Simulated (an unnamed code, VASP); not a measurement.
**One calculation of BaTe, two programs**

```
Ba Te
1.0
     0.00000    3.47089    3.47089
     3.54031    0.00000    3.47089
     3.54031    3.47089    0.00000
Ba Te
1 1
Direct
  0.50000 0.50000 0.50000
  0.00000 0.00000 0.00000
```

Change from the starting cell: strain e1 = +0.02, atoms carried along.

Alike in both runs: task single point; functional PBEsol; k mesh 8 × 8 × 8; occupations gaussian, width 0.05 eV; no spin polarisation.

```csv
,VASP,unnamed code
version,VASP 6.6.1,unnamed code
potentials or method,"VASP PAW PBE potentials, release 64 (Ba_sv, Te)","scalar-relativistic, plane waves, PAW"
plane-wave cutoff (eV),520,420
valence electrons in the cell,16,26
```

```tsv
	VASP	unnamed code	unnamed code less VASP
gap on the k mesh at the Fermi level (eV)	1.40	1.49	+0.087
least direct gap on the mesh (eV)	1.77	1.83	+0.057
pressure (GPa)	-0.2	-0.6	-0.36
traceless stress, the component that is largest in VASP (GPa)	-0.85	-0.79	+0.053
```

VASP's potentials were made for PBE, not for PBEsol. VASP's potentials hold 16 valence electrons a cell and the unnamed code's 26, so a difference there can come from the potentials and not from the codes.

Neither program's run includes spin-orbit coupling.
